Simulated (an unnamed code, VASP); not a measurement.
**C: VASP beside the unnamed code**

```xyz
12
Lattice="5.0349 0.0000 0.0000 0.0000 5.0349 0.0000 0.0000 0.0000 3.8885" Properties=species:S:1:pos:R:3 pbc="T T T"
C     4.8064    3.2096    1.9442
C     0.2285    1.8253    1.9442
C     1.8253    4.8064    1.9442
C     3.2096    0.2285    1.9442
C     1.0247    4.9066    0.7302
C     4.0103    0.1283    0.7302
C     0.1283    1.0247    0.7302
C     4.9066    4.0103    0.7302
C     4.0103    0.1283    3.1583
C     1.0247    4.9066    3.1583
C     4.9066    4.0103    3.1583
C     0.1283    1.0247    3.1583
```

Alike in both runs: task relaxation of cell and atoms; functional PBE; k mesh 4 × 4 × 4; occupations gaussian, width 0.1 eV; no spin polarisation.

```csv
,VASP,unnamed code
version,VASP 6.6.1,unnamed code
potentials or method,"VASP PAW PBE potentials, release 64 (C), cutoff 600 eV","scalar-relativistic, plane waves, PAW"
valence electrons in the cell,48,48
```

```csv
,VASP,unnamed code,unnamed code less VASP
"gap on the k mesh at the Fermi level, each at its own relaxed structure (eV)",0.75,0.77,+0.012
relaxed volume (Å³/atom),9.66,9.66,-0.002
relaxed cell length with the largest relative difference (Å),5.474,5.474,-0.0009
```

Noted on VASP's run: the volume moved by over 15 %.

Run times:

- unnamed code: 51 s of wall time on 1 thread of an Arm Neoverse V1, started by `dft run input.yaml --threads 1 --pin off --max-ram 2560MiB --backend cpu --events-out ev --progress --plain --runs-dir out`.

Each time is that of a single run on a host shared with other jobs, which can slow it. The unnamed code's time covers its whole relaxation, of 10 steps. The unnamed code was a development build.
